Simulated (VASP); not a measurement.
The system is BaHfO3.

```
CELL_PARAMETERS angstrom
4.17706 0.00000 0.00000
0.00000 4.17706 0.00000
0.00000 0.00000 4.05175
ATOMIC_POSITIONS crystal
Ba 0.00000 0.00000 0.00000
Hf 0.50000 0.50000 0.50000
O 0.50000 0.50000 0.00000
O 0.50000 0.00000 0.50000
O 0.00000 0.50000 0.50000
```

This cell differs from its parent crystal: uniaxial z strain -3.0%.

Base run:

| Item | Value |
| --- | --- |
| Program | VASP 6.6.1 |
| Functional | PBE |
| Potentials or basis | VASP PAW PBE potentials, release 64 (Ba_sv, Hf_pv, O) |
| Cutoff | 520 eV |
| k mesh | 6 × 6 × 6 |
| Occupations | fermi-dirac, width 0.02 eV |
| Spin | no spin polarisation |

Its results: band gap on the k mesh 3.50 eV (least direct gap 3.65 eV); pressure 8.7 GPa.

**Question.** The run is repeated on the same cell with these changes: functional from PBE to r2SCAN; occupations from fermi-dirac, width 0.02 eV to gaussian, width 0.01 eV. What comes out?

**Answer.** Band gap on the k mesh 4.04 eV (least direct gap 4.22 eV); pressure 5.2 GPa.

Caveats: spin-orbit coupling is left out, which moves the levels of the heavy elements; the stress differs along the axes, from 6 to 15 GPa (at least some runs); the stress differs along the axes, from 2 to 11 GPa (at least some runs); the PAW data sets were made with another functional, which shifts forces and pressure a little (at least some runs).

A k mesh can miss the band edges.

Wall time of the runs with 5 atoms in the input: PBE single point, 24 s; r2SCAN single point, 84 s. They ran on one MPI rank of Intel Xeon 6975P-C (Granite Rapids). Launch command: `mpirun -np 1 vasp_std > vasp.out`. Each time covers all that its run computed. The hosts were shared, so the times are rough.
